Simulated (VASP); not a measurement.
Input of a VASP 6.6.1 run:

POSCAR

```
Mn
1.0
   -1.3981951056      1.3981951056      1.3981951056
    1.3981951056     -1.3981951056      1.3981951056
    1.3981951056      1.3981951056     -1.3981951056
Mn
1
Direct
    0.0000000000      0.0000000000      0.0000000000
```

INCAR.step1

```
PREC = Accurate ; ENCUT = 520
EDIFF = 1E-7 ; ISMEAR = -1
SIGMA = 0.03 ; LREAL = F
LASPH = T ; NELM = 150
ALGO = Normal ; ISIF = 2
LWAVE = F ; LCHARG = T
ISPIN = 2 ; MAGMOM = 4
LMAXMIX = 4 ; GGA = PE
NBANDS = 16
```

The input KPOINTS.step1:

```
regular mesh
0
Gamma
  20 20 20
```

The input INCAR.step2:

```
PREC = Accurate ; ENCUT = 520
EDIFF = 1E-7 ; ISMEAR = -5
SIGMA = 0.03 ; LREAL = F
LASPH = T ; NELM = 150
ALGO = Normal ; ISIF = 2
LWAVE = F ; LCHARG = F
ISPIN = 2 ; MAGMOM = 4
LORBIT = 11 ; LMAXMIX = 4
GGA = PE ; NEDOS = 1001
ICHARG = 11
```

The input KPOINTS.step2:

```
regular mesh
0
Gamma
  30 30 30
```

Potentials or basis: VASP PAW PBE potentials, release 64 (Mn_pv).

Run with:

```sh
$ cat potpaw_PBE.64/Mn_pv/POTCAR > POTCAR
$ cp INCAR.step1 INCAR
$ cp KPOINTS.step1 KPOINTS
$ mpirun -np 1 vasp_std > vasp.out
$ cp INCAR.step2 INCAR
$ cp KPOINTS.step2 KPOINTS
$ mpirun -np 1 vasp_std > vasp.out
```

What does it give for the net moment?

0.87 μB per cell.

Predict the site moments.

Mn +0.87 μB.

Timing: the VASP run behind this took 90 s on one MPI rank of Intel Xeon 6975P-C (Granite Rapids). The host was shared with other jobs.
